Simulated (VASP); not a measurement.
# WC (P-6m2) in VASP: single point with LDA

Aim: the single point of WC with LDA.

Everything below comes from runs of VASP 6.6.1. Logs are shortened: lines on timing, memory, paths and dates and some standing lists are left out, and cuts for length are marked.

## (1) The cell of the first run

It takes space group P-6m2 (No. 187, hexagonal). Conventional cell: a = 2.937 Å, b = 2.937 Å, c = 2.870 Å, α = 90.00°, β = 90.00°, γ = 120.00°. W (site symmetry -6m2) has 6 C at 2.22 Å and 8 W at 2.87 to 2.94 Å within 3.0 Å. C (site symmetry -6m2) has 6 W at 2.22 Å and 8 C at 2.87 to 2.94 Å within 3.0 Å.

## (2) Single point, LDA

The input, INCAR:

```
PREC = Accurate
ENCUT = 600
EDIFF = 1E-6
ISMEAR = -1
SIGMA = 0.0203
LREAL = F
LASPH = T
NELM = 120
ALGO = Normal
ISIF = 2
LWAVE = F
LCHARG = F
NBANDS = 16
GGA_COMPAT = F
```

The input, KPOINTS:

```
regular mesh
0
Gamma
  10 10 9
```

The input, POSCAR:

```
WC
1.0
    2.9374709600      0.0000000000      0.0000000000
   -1.4687354800      2.5439195800      0.0000000000
    0.0000000000      0.0000000000      2.8697658100
W C
1 1
Direct
    0.0000000000      0.0000000000      0.0000000000
    0.6666700000      0.3333300000      0.5000000000
```

Potentials or basis: VASP PAW LDA potentials, release 64 (W_sv, C).

Command:

```bash
$ cat potpaw_LDA.64/W_sv/POTCAR potpaw_LDA.64/C/POTCAR > POTCAR
$ mpirun -np 1 vasp_std > vasp.out
```

OUTCAR:

```text
PREC = Accurate
   ENCUT = 600
   EDIFF = 1E-6
   ISMEAR = -1
   LREAL = F
   LASPH = T
   NELM = 120
   ISIF = 2

 ion  position               nearest neighbor table
   1  0.000  0.000  0.000-   2 2.22   2 2.22   2 2.22   2 2.22   2 2.22   2 2.22
   2  0.667  0.333  0.500-   1 2.22   1 2.22   1 2.22   1 2.22   1 2.22   1 2.22

  LATTYP: Found a hexagonal cell.
 ALAT       =     2.9374709600
 C/A-ratio  =     0.9769512104

  Lattice vectors:

 A1 = (   2.9374709600,   0.0000000000,   0.0000000000)
 A2 = (  -1.4687354800,   2.5439195800,   0.0000000000)
 A3 = (   0.0000000000,   0.0000000000,   2.8697658100)

Analysis of symmetry for initial positions (statically):
=====================================================================
 Subroutine PRICEL returns:
 Original cell was already a primitive cell.

 Routine SETGRP: Setting up the symmetry group for a
 hexagonal supercell.

 Subroutine GETGRP returns: Found  4 space group operations
 (whereof  4 operations were pure point group operations)
 out of a pool of 24 trial point group operations.

The static configuration has the point symmetry C_2v.

Analysis of symmetry for dynamics (positions and initial velocities):
=====================================================================
 Subroutine PRICEL returns:
 Original cell was already a primitive cell.

 Routine SETGRP: Setting up the symmetry group for a
 hexagonal supercell.

 Subroutine GETGRP returns: Found  4 space group operations
 (whereof  4 operations were pure point group operations)
 out of a pool of 24 trial point group operations.

The dynamic configuration has the point symmetry C_2v.

 Subroutine INISYM returns: Found  4 space group operations
 (whereof  4 operations are pure point group operations),
 and found     1 'primitive' translations

----------------------------------------------------------------------------------------

                                     Primitive cell

  volume of cell :      21.4449

  direct lattice vectors                    reciprocal lattice vectors
     2.937470960  0.000000000  0.000000000     0.340428897  0.196547094  0.000000000
    -1.468735480  2.543919580  0.000000000     0.000000000  0.393094187  0.000000000
     0.000000000  0.000000000  2.869765810     0.000000000  0.000000000  0.348460490

  length of vectors
     2.937470960  2.937466721  2.869765810     0.393093620  0.393094187  0.348460490

  position of ions in fractional coordinates (direct lattice)
     0.000000000  0.000000000  0.000000000
     0.666670000  0.333330000  0.500000000

  ion indices of the primitive-cell ions
   primitive index   ion index
                 1           1
                 2           2

----------------------------------------------------------------------------------------

 KPOINTS: regular mesh

Automatic generation of k-mesh.
 Grid dimensions read from file:
 generate k-points for:   10   10    9

 Generating k-lattice:

  Cartesian coordinates                     Fractional coordinates (reciprocal lattice)
     0.034042890  0.019654709  0.000000000     0.100000000  0.000000000  0.000000000
     0.000000000  0.039309419  0.000000000     0.000000000  0.100000000  0.000000000
     0.000000000  0.000000000  0.038717832     0.000000000  0.000000000  0.111111111

  Length of vectors
     0.039309362  0.039309419  0.038717832

  Shift w.r.t. Gamma in fractional coordinates (k-lattice)
     0.000000000  0.000000000  0.000000000

 Subroutine IBZKPT returns following result:
 ===========================================

 Found    155 irreducible k-points:

 Following reciprocal coordinates:
            Coordinates               Weight
  0.000000  0.000000  0.000000      1.000000
  0.100000  0.000000  0.000000      4.000000
 -0.100000  0.100000  0.000000      2.000000
  0.200000  0.000000  0.000000      4.000000
 -0.200000  0.200000  0.000000      2.000000
  0.300000  0.000000  0.000000      4.000000
[... 16 lines left out ...]
  0.200000  0.200000  0.000000      2.000000
 -0.200000  0.400000  0.000000      4.000000
 [... further k-points ...]
   k-points           NKPTS =    155   k-points in BZ     NKDIM =    155   number of bands    NBANDS=     16
   number of dos      NEDOS =    301   number of ions     NIONS =      2
   total plane-waves  NPLWV =  13824
   dimension x,y,z NGX =    24 NGY =   24 NGZ =   24
   dimension x,y,z NGXF=    48 NGYF=   48 NGZF=   48
   ions per type =               1   1
   NGX,Y,Z   is equivalent  to a cutoff of  13.58, 13.58, 13.90 a.u.
   NGXF,Y,Z  is equivalent  to a cutoff of  27.17, 27.17, 27.81 a.u.
 SYSTEM =  unknown system
   PREC   = accura    normal or accurate (medium, high low for compatibility)
   ISTART =      0    job   : 0-new  1-cont  2-samecut
   ICHARG =      2    charge: 1-file 2-atom 10-const
   ISPIN  =      1    spin polarized calculation?
   LNONCOLLINEAR =      F non collinear calculations
   LSORBIT =      F    spin-orbit coupling
   LASPH  =      T    aspherical Exc in radial PAW
   ENCUT  =  600.0 eV  44.10 Ry    6.64 a.u.   5.87  5.87  5.73*2*pi/ulx,y,z
   NELM   =    120;   NELMIN=  2; NELMDL= -5     # of ELM steps
   EDIFF  = 0.1E-05   stopping-criterion for ELM
   LREAL  =      F    real-space projection
   EDIFFG = 0.1E-04   stopping-criterion for IOM
   NSW    =      0    number of steps for IOM
   IBRION =     -1    ionic relax: 0-MD 1-quasi-New 2-CG
   NFREE  =      0    steps in history (QN), initial steepest desc. (CG)
   ISIF   =      2    stress and relaxation
   ISYM   =      2    0-nonsym 1-usesym 2-fastsym
   POTIM  = 0.5000    time-step for ionic-motion
   TEBEG  =    0.0;   TEEND  =   0.0 temperature during run
   PSTRESS=    0.0 pullay stress
   NELECT =      18.0000    total number of electrons
   NUPDOWN=      -1.0000    fix difference up-down
   EMIN   =  10.00;   EMAX   =-10.00  energy-range for DOS
   EFERMI =   0.00;   METHOD = LEGACY
   ISMEAR =    -1;   SIGMA  =   0.02  broadening in eV -4-tet -1-fermi 0-gaus
   EFERMI_NEDOS =   21; number of points for ismear=-14 and -15
   IALGO  =     38    algorithm
   IMIX   =      4    mixing-type and parameters
     AMIX     =   0.40;   BMIX     =  1.00
     AMIX_MAG =   1.60;   BMIX_MAG =  1.00
  volume/ion in A,a.u.               =      10.72        72.36
  Fermi-wavevector in a.u.,A,eV,Ry     =   1.544275  2.918256 32.446956  2.384784
  Thomas-Fermi vector in A             =   2.649819
   LORBIT       =      0    0 simple, 1 ext, 2 COOP (PROOUT), +10 PAW based schemes
   GGA     = CA    functional components
   LHFCALC =     F    Hartree Fock is set to
   AEXX    =    0.0000 exact exchange contribution
   IVDW    =     0    specifies the selected vdW correction
   LEPSILON=     F    determine dielectric tensor
   LRPA    =     F    only Hartree local field effects (RPA)
 non-spin polarized calculation
  energy-cutoff  :      600.00
  volume of cell :       21.44
 maximum number of plane-waves:       725
   NGX = 11   NGY = 11   NGZ = 11

 number of electron      18.0000000 magnetization

 Free energy of the ion-electron system (eV)
  ---------------------------------------------------
  ext. energy  EPLUGINS =         0.00000000
  ---------------------------------------------------
  free energy    TOTEN  =       -24.63863920 eV

  energy without entropy =      -24.63818955  energy(sigma->0) =      -24.63841438

 E-fermi :  10.5091     XC(G=0): -13.8003

 val. band max:       10.5048517985   @ k =  -0.1000   0.1000   0.3333
 cond. band min:      10.5639457666   @ k =   0.4000   0.2000   0.0000
 fundamental gap:      0.0590939681
 Fermi energy:        10.5090601278

 k-point     1 :       0.0000    0.0000    0.0000
  band No.  band energies     occupation
      1     -63.0903      2.00000
      2     -27.3406      2.00000
      3     -27.2353      2.00000
      4     -27.2353      2.00000
      5      -3.5179      2.00000
      6       6.3745      2.00000
[... 8 lines left out ...]
     15      24.5814      0.00000
     16      26.9893      0.00000

 k-point     2 :       0.1000    0.0000    0.0000
  band No.  band energies     occupation
      1     -63.0854      2.00000
      2     -27.3311      2.00000
      3     -27.3093      2.00000
      4     -27.2522      2.00000
      5      -3.2663      2.00000
      6       6.4043      2.00000
[... 8 lines left out ...]
     15      24.1640      0.00000
     16      27.5104      0.00000

 k-point     3 :      -0.1000    0.1000    0.0000
  band No.  band energies     occupation
      1     -63.0854      2.00000
      2     -27.3311      2.00000
      3     -27.3093      2.00000
      4     -27.2522      2.00000
      5      -3.2663      2.00000
      6       6.4043      2.00000
[... 8 lines left out ...]
     15      24.1641      0.00000
     16      27.5102      0.00000

 k-point     4 :       0.2000    0.0000    0.0000
  band No.  band energies     occupation
      1     -63.0725      2.00000
      2     -27.4992      2.00000
      3     -27.3062      2.00000
      4     -27.2961      2.00000
      5      -2.5722      2.00000
      6       5.7031      2.00000
[... 8 lines left out ...]
     15      24.0073      0.00000
     16      28.6308      0.00000
[... 324 lines left out ...]
 k-point    22 :       0.5000    0.4000    0.0000
  band No.  band energies     occupation
      1     -63.0386      2.00000
      2     -27.9355      2.00000
      3     -27.4500      2.00000
      4     -27.2403      2.00000
      5      -0.2305      2.00000
      6       3.8382      2.00000
[... 8 lines left out ...]
     15      23.6951      0.00000
     16      27.7117      0.00000

 k-point    23 :       0.2000    0.2000    0.0000
  band No.  band energies     occupation
      1     -63.0491      2.00000
      2     -27.7641      2.00000
      3     -27.4447      2.00000
      4     -27.2607      2.00000
      5      -1.0709      2.00000
      6       4.5174      2.00000
[... 8 lines left out ...]
     15      25.3231      0.00000
     16      26.9212      0.00000

 k-point    24 :      -0.2000    0.4000    0.0000
  band No.  band energies     occupation
      1     -63.0491      2.00000
      2     -27.7641      2.00000
      3     -27.4447      2.00000
      4     -27.2607      2.00000
      5      -1.0709      2.00000
      6       4.5174      2.00000
[... 8 lines left out ...]
     15      25.3233      0.00000
     16      26.9211      0.00000

 [... further k-points ...]

------------------------ aborting loop because EDIFF is reached ----------------------------------------

  FORCE on cell =-STRESS in cart. coord.  units (eV):
  Direction    XX          YY          ZZ          XY          YZ          ZX
  --------------------------------------------------------------------------------------
  -------------------------------------------------------------------------------------
  Total       -2.3911114     -2.3911393     -3.0321702     -0.0000321      0.0000000      0.0000000
  in kB     -178.6434018   -178.6454809   -226.5378334     -0.0023958      0.0000000      0.0000000
  external PRESSURE =    -194.6089053 kB  Pullay stress =       0.0000000 kB

 VOLUME and BASIS-vectors are now :
 -----------------------------------------------------------------------------
  energy-cutoff  :      600.00
  volume of cell :       21.44
      direct lattice vectors                 reciprocal lattice vectors
     2.937470960  0.000000000  0.000000000     0.340428897  0.196547094  0.000000000
    -1.468735480  2.543919580  0.000000000     0.000000000  0.393094187  0.000000000
     0.000000000  0.000000000  2.869765810     0.000000000  0.000000000  0.348460490

 POSITION                                       TOTAL-FORCE (eV/Angst)
 -----------------------------------------------------------------------------------
      0.00000      0.00000      0.00000         0.000204     -0.000118      0.000000
      1.46875      0.84796      1.43488        -0.000204      0.000118      0.000000
 -----------------------------------------------------------------------------------
    total drift:                               -0.000006     -0.000013      0.000000

  FREE ENERGIE OF THE ION-ELECTRON SYSTEM (eV)
  ---------------------------------------------------
  free  energy   TOTEN  =       -24.6386391988 eV

  energy  without entropy=      -24.6381895532  energy(sigma->0) =      -24.63841438
```

It took 35 s on 1 thread of Intel Xeon 8481C, shared host; peak memory 0.18 GiB.

Results:

```yaml
Free_energy: -24.6386 eV
Pressure: -19.5 GPa
Band_gap_on_the_k_mesh: zero (bands 9 and 10 overlap by 1.17 eV)
```

Stress tensor (GPa, compression positive):
```
-17.86   0.00   0.00
  0.00 -17.86   0.00
  0.00   0.00 -22.65
```

Caveat: the cell stands under tension; spin-orbit coupling is left out, which moves the levels of the heavy elements.

The gap in the log of VASP goes by the Fermi energy; the results here count the filled bands.